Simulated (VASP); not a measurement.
# HC18F in VASP: single point with PBE

Aim: the single point of HC18F with PBE.

All numbers are computed with VASP 6.6.1; they aren't measurements. Logs are shortened: lines on timing, memory, paths and dates and some standing lists are left out, and cuts for length are marked.

## Step 1: The cell of the first run

The cell holds a slab with vacuum, 20 atoms: a = 7.398 Å, b = 7.398 Å, c = 12.000 Å, α = 90.00°, β = 90.00°, γ = 120.00°.

## Step 2: Single point, PBE

Contents of INCAR:

```
SYSTEM = HC18F
PREC = Accurate
ENCUT = 1010
EDIFF = 1E-6
ISMEAR = 0
SIGMA = 0.02
LREAL = Auto
LASPH = .True.
NELM = 120
ALGO = Normal
ISIF = 2
LWAVE = .False.
LCHARG = .False.
GGA = PE
NBANDS = 56
GGA_COMPAT = .False.
NELMDL = -8
```

Contents of KPOINTS:

```
Automatic mesh
0
Gamma
  2 2 1
  0 0 0
```

Contents of POSCAR:

```
HC18F
1.0
    7.3980000000      0.0000000000      0.0000000000
   -3.6990000000      6.4068560000      0.0000000000
    0.0000000000      0.0000000000     12.0000000000
C F H
18 1 1
Direct
   -0.0094677266     -0.0045850882      0.0742320000
    0.2102780700      0.1054693597      0.0739590833
   -0.0117760561      0.3278690827      0.0745081667
    0.2128881740      0.4400434472      0.0742177500
   -0.0108119013      0.6633840373      0.0738802500
    0.2115248152      0.7745243533      0.0738996667
    0.3214014542     -0.0057207467      0.0737150833
    0.5458045536      0.1065104319      0.0734518333
    0.3225379532      0.3299637139      0.0739483333
    0.5448468887      0.4411655264      0.0737205000
    0.3238208461      0.6623540470      0.0739593333
    0.5435552630      0.7720872765      0.0738636667
    0.6554961688     -0.0035824123      0.0737753333
    0.8780791615      0.1076243949      0.0745090000
    0.6570421170      0.3289644718      0.0734674167
    0.8768093368      0.4390431126      0.0738052500
    0.6547194587      0.6609252651      0.0738920000
    0.8791924728      0.7731135209      0.0739609167
    0.8299102762      0.2146261755      0.3379385833
    0.8741255035      0.2185827183      0.2642954167
```

Potentials or basis: VASP PAW PBE potentials, release 64 (C_h, F_h, H_h).

The run is started by

```console
cat potpaw_PBE.64/C_h/POTCAR potpaw_PBE.64/F_h/POTCAR potpaw_PBE.64/H_h/POTCAR > POTCAR
mpirun -np 1 vasp_std > vasp.out
```

OUTCAR:

```text
SYSTEM = HC18F
   PREC = Accurate
   ENCUT = 1010
   EDIFF = 1E-6
   ISMEAR = 0
   LREAL = Auto
   LASPH = .True.
   NELM = 120
   ISIF = 2
   GGA = PE
   NELMDL = -8

 ion  position               nearest neighbor table
   1  0.991  0.995  0.074-   2 1.41  18 1.42  14 1.44
   2  0.210  0.105  0.074-   1 1.41   7 1.42   9 1.44
   3  0.988  0.328  0.075-  14 1.41  16 1.43   4 1.44
   4  0.213  0.440  0.074-   9 1.41  11 1.42   3 1.44
   5  0.989  0.663  0.074-  18 1.41   6 1.42  16 1.44
   6  0.212  0.775  0.074-   7 1.41   5 1.42  11 1.44
[... 10 lines left out ...]
  17  0.655  0.661  0.074-  10 1.41  12 1.42  18 1.44
  18  0.879  0.773  0.074-   5 1.41   1 1.42  17 1.44
  19  0.830  0.215  0.338-  20 0.94
  20  0.874  0.219  0.264-  19 0.94

  LATTYP: Found a hexagonal cell.
 ALAT       =     7.3980000000
 C/A-ratio  =     1.6220600162

  Lattice vectors:

 A1 = (   7.3980000000,   0.0000000000,   0.0000000000)
 A2 = (  -3.6990000000,   6.4068560000,   0.0000000000)
 A3 = (   0.0000000000,   0.0000000000,  12.0000000000)

Analysis of symmetry for initial positions (statically):
=====================================================================
 Subroutine PRICEL returns:
 Original cell was already a primitive cell.

 Routine SETGRP: Setting up the symmetry group for a
 hexagonal supercell.

 Subroutine GETGRP returns: Found  1 space group operations
 (whereof  1 operations were pure point group operations)
 out of a pool of 24 trial point group operations.

The static configuration has the point symmetry C_1 .

Analysis of symmetry for dynamics (positions and initial velocities):
=====================================================================
 Subroutine PRICEL returns:
 Original cell was already a primitive cell.

 Routine SETGRP: Setting up the symmetry group for a
 hexagonal supercell.

 Subroutine GETGRP returns: Found  1 space group operations
 (whereof  1 operations were pure point group operations)
 out of a pool of 24 trial point group operations.

The dynamic configuration has the point symmetry C_1 .

 Subroutine INISYM returns: Found  1 space group operations
 (whereof  1 operations are pure point group operations),
 and found     1 'primitive' translations

----------------------------------------------------------------------------------------

                                     Primitive cell

  volume of cell :     568.7750

  direct lattice vectors                    reciprocal lattice vectors
     7.398000000  0.000000000  0.000000000     0.135171668  0.078041398  0.000000000
    -3.699000000  6.406856000  0.000000000     0.000000000  0.156082796  0.000000000
     0.000000000  0.000000000 12.000000000     0.000000000  0.000000000  0.083333333

  length of vectors
     7.398000000  7.398000054 12.000000000     0.156082797  0.156082796  0.083333333

  position of ions in fractional coordinates (direct lattice)
     0.990532273  0.995414912  0.074232000
     0.210278070  0.105469360  0.073959083
     0.988223944  0.327869083  0.074508167
     0.212888174  0.440043447  0.074217750
     0.989188099  0.663384037  0.073880250
     0.211524815  0.774524353  0.073899667
[... 12 lines left out ...]
     0.829910276  0.214626176  0.337938583
     0.874125503  0.218582718  0.264295417

  ion indices of the primitive-cell ions
   primitive index   ion index
                 1           1
                 2           2
                 3           3
                 4           4
                 5           5
                 6           6
[... 12 lines left out ...]
                19          19
                20          20

----------------------------------------------------------------------------------------

 KPOINTS: Automatic mesh

Automatic generation of k-mesh.
 Grid dimensions read from file:
 generate k-points for:    2    2    1

 Generating k-lattice:

  Cartesian coordinates                     Fractional coordinates (reciprocal lattice)
     0.067585834  0.039020699  0.000000000     0.500000000  0.000000000  0.000000000
     0.000000000  0.078041398  0.000000000     0.000000000  0.500000000  0.000000000
     0.000000000  0.000000000  0.083333333     0.000000000  0.000000000  1.000000000

  Length of vectors
     0.078041399  0.078041398  0.083333333

  Shift w.r.t. Gamma in fractional coordinates (k-lattice)
     0.000000000  0.000000000  0.000000000

 Subroutine IBZKPT returns following result:
 ===========================================

 Found      4 irreducible k-points:

 Following reciprocal coordinates:
            Coordinates               Weight
  0.000000  0.000000  0.000000      1.000000
  0.500000  0.000000  0.000000      1.000000
  0.000000  0.500000  0.000000      1.000000
  0.500000  0.500000  0.000000      1.000000
   k-points           NKPTS =      4   k-points in BZ     NKDIM =      4   number of bands    NBANDS=     56
   number of dos      NEDOS =    301   number of ions     NIONS =     20
   total plane-waves  NPLWV = 806400
   dimension x,y,z NGX =    80 NGY =   80 NGZ =  126
   dimension x,y,z NGXF=   160 NGYF=  160 NGZF=  252
   ions per type =              18   1   1
   NGX,Y,Z   is equivalent  to a cutoff of  17.98, 17.98, 17.46 a.u.
   NGXF,Y,Z  is equivalent  to a cutoff of  35.95, 35.95, 34.91 a.u.
 SYSTEM =  HC18F
   PREC   = accura    normal or accurate (medium, high low for compatibility)
   ISTART =      0    job   : 0-new  1-cont  2-samecut
   ICHARG =      2    charge: 1-file 2-atom 10-const
   ISPIN  =      1    spin polarized calculation?
   LNONCOLLINEAR =      F non collinear calculations
   LSORBIT =      F    spin-orbit coupling
   LASPH  =      T    aspherical Exc in radial PAW
   ENCUT  = 1010.0 eV  74.23 Ry    8.62 a.u.  19.17 19.17 31.10*2*pi/ulx,y,z
   NELM   =    120;   NELMIN=  2; NELMDL= -8     # of ELM steps
   EDIFF  = 0.1E-05   stopping-criterion for ELM
   LREAL  =      T    real-space projection
   EDIFFG = 0.1E-04   stopping-criterion for IOM
   NSW    =      0    number of steps for IOM
   IBRION =     -1    ionic relax: 0-MD 1-quasi-New 2-CG
   NFREE  =      0    steps in history (QN), initial steepest desc. (CG)
   ISIF   =      2    stress and relaxation
   ISYM   =      2    0-nonsym 1-usesym 2-fastsym
   POTIM  = 0.5000    time-step for ionic-motion
   TEBEG  =    0.0;   TEEND  =   0.0 temperature during run
   PSTRESS=    0.0 pullay stress
   NELECT =      80.0000    total number of electrons
   NUPDOWN=      -1.0000    fix difference up-down
   EMIN   =  10.00;   EMAX   =-10.00  energy-range for DOS
   EFERMI =   0.00;   METHOD = LEGACY
   ISMEAR =     0;   SIGMA  =   0.02  broadening in eV -4-tet -1-fermi 0-gaus
   EFERMI_NEDOS =   21; number of points for ismear=-14 and -15
   IALGO  =     38    algorithm
   IMIX   =      4    mixing-type and parameters
     AMIX     =   0.40;   BMIX     =  1.00
     AMIX_MAG =   1.60;   BMIX_MAG =  1.00
  volume/ion in A,a.u.               =      28.44       191.91
  Fermi-wavevector in a.u.,A,eV,Ry     =   0.851382  1.608879  9.862209  0.724852
  Thomas-Fermi vector in A             =   1.967507
   LORBIT       =      0    0 simple, 1 ext, 2 COOP (PROOUT), +10 PAW based schemes
   GGA     = PE    functional components
   LHFCALC =     F    Hartree Fock is set to
   AEXX    =    0.0000 exact exchange contribution
   IVDW    =     0    specifies the selected vdW correction
   LEPSILON=     F    determine dielectric tensor
   LRPA    =     F    only Hartree local field effects (RPA)
 non-spin polarized calculation
 Gauss-broadening in eV      SIGMA  =   0.02
  energy-cutoff  :     1010.00
  volume of cell :      568.78
 maximum number of plane-waves:     41625
 NGX is ok and might be reduce to    80

 number of electron      79.9999999 magnetization

 Free energy of the ion-electron system (eV)
  ---------------------------------------------------
  ext. energy  EPLUGINS =         0.00000000
  ---------------------------------------------------
  free energy    TOTEN  =      -173.94830806 eV

  energy without entropy =     -173.94830806  energy(sigma->0) =     -173.94830806

 E-fermi :  -1.7682     XC(G=0):  -3.9782

 val. band max:       -1.8691583206   @ k =   0.0000   0.0000   0.0000
 cond. band min:      -1.6693480629   @ k =   0.0000   0.0000   0.0000
 fundamental gap:      0.1998102577
 Fermi energy:        -1.7682478944

 k-point     1 :       0.0000    0.0000    0.0000
  band No.  band energies     occupation
      1     -26.7754      2.00000
      2     -21.3013      2.00000
      3     -18.8161      2.00000
      4     -18.7713      2.00000
      5     -18.7328      2.00000
      6     -18.7097      2.00000
[... 44 lines left out ...]
     51       3.7320      0.00000
     52       4.4402      0.00000

 k-point     2 :       0.5000    0.0000    0.0000
  band No.  band energies     occupation
      1     -26.7754      2.00000
      2     -20.6638      2.00000
      3     -20.6315      2.00000
      4     -19.4019      2.00000
      5     -19.3079      2.00000
      6     -16.9209      2.00000
[... 44 lines left out ...]
     51       4.3469      0.00000
     52       4.5431      0.00000

 k-point     3 :       0.0000    0.5000    0.0000
  band No.  band energies     occupation
      1     -26.7754      2.00000
      2     -20.6633      2.00000
      3     -20.6320      2.00000
      4     -19.3953      2.00000
      5     -19.3150      2.00000
      6     -16.9112      2.00000
[... 44 lines left out ...]
     51       4.3593      0.00000
     52       4.5349      0.00000

 k-point     4 :       0.5000    0.5000    0.0000
  band No.  band energies     occupation
      1     -26.7754      2.00000
      2     -20.6636      2.00000
      3     -20.6316      2.00000
      4     -19.4019      2.00000
      5     -19.3079      2.00000
      6     -16.9208      2.00000
[... 44 lines left out ...]
     51       4.3499      0.00000
     52       4.5429      0.00000
 [bands above 52 left out]

------------------------ aborting loop because EDIFF is reached ----------------------------------------

  FORCE on cell =-STRESS in cart. coord.  units (eV):
  Direction    XX          YY          ZZ          XY          YZ          ZX
  --------------------------------------------------------------------------------------
  -------------------------------------------------------------------------------------
  Total        0.8192985      0.8480712     -0.0978185     -0.0034206      0.0049748      0.0577965
  in kB        2.3078745      2.3889240     -0.2755442     -0.0096353      0.0140135      0.1628065
  external PRESSURE =       1.4737514 kB  Pullay stress =       0.0000000 kB

 VOLUME and BASIS-vectors are now :
 -----------------------------------------------------------------------------
  energy-cutoff  :     1010.00
  volume of cell :      568.78
      direct lattice vectors                 reciprocal lattice vectors
     7.398000000  0.000000000  0.000000000     0.135171668  0.078041398  0.000000000
    -3.699000000  6.406856000  0.000000000     0.000000000  0.156082796  0.000000000
     0.000000000  0.000000000 12.000000000     0.000000000  0.000000000  0.083333333

 POSITION                                       TOTAL-FORCE (eV/Angst)
 -----------------------------------------------------------------------------------
      3.64592      6.37748      0.89078         0.001680     -0.004428     -0.001733
      1.16551      0.67573      0.88751         0.006759     -0.008871     -0.002685
      6.09809      2.10061      0.89410        -0.009204     -0.001021     -0.000366
     -0.05277      2.81929      0.89061        -0.005522      0.008644     -0.000117
      4.86416      4.25021      0.88656         0.008617      0.008003      0.000276
     -1.30011      4.96227      0.88680        -0.008798     -0.003848     -0.001243
[... 12 lines left out ...]
      5.34577      1.37508      4.05526         0.018824      0.003152     -0.009910
      5.65824      1.40043      3.17155        -0.001551     -0.002734      0.027292
 -----------------------------------------------------------------------------------
    total drift:                                0.000708     -0.000582     -0.003622

  FREE ENERGIE OF THE ION-ELECTRON SYSTEM (eV)
  ---------------------------------------------------
  free  energy   TOTEN  =      -173.9483080642 eV

  energy  without entropy=     -173.9483080642  energy(sigma->0) =     -173.94830806
```

Run time: 13 min. Hardware: 1 thread of Intel Xeon 6975P-C (Granite Rapids), shared host; peak memory 1.5 GiB.

Results:

* Free energy: -173.9483 eV
* Largest force: 0.027 eV/Å
* Band gap on the k mesh: 0.20 eV

Forces in eV/Å, atoms in the order of the input:
```
C    0.002 -0.004 -0.002
C    0.007 -0.009 -0.003
C   -0.009 -0.001  0.000
C   -0.006  0.009  0.000
C    0.009  0.008  0.000
C   -0.009 -0.004 -0.001
C   -0.011  0.005  0.000
C    0.001  0.006  0.001
C    0.008  0.008 -0.002
C   -0.011  0.000 -0.002
C    0.004 -0.011 -0.001
C    0.004 -0.009  0.000
C    0.006  0.010  0.000
C   -0.006 -0.008 -0.007
C   -0.003 -0.013  0.000
C    0.008 -0.001  0.000
C   -0.007  0.006 -0.001
C   -0.003  0.009  0.000
F    0.019  0.003 -0.010
H   -0.002 -0.003  0.027
```

Caveat: the k points lie up to 0.49 Å⁻¹ apart; there is no dipole correction, which matters where the two faces differ.
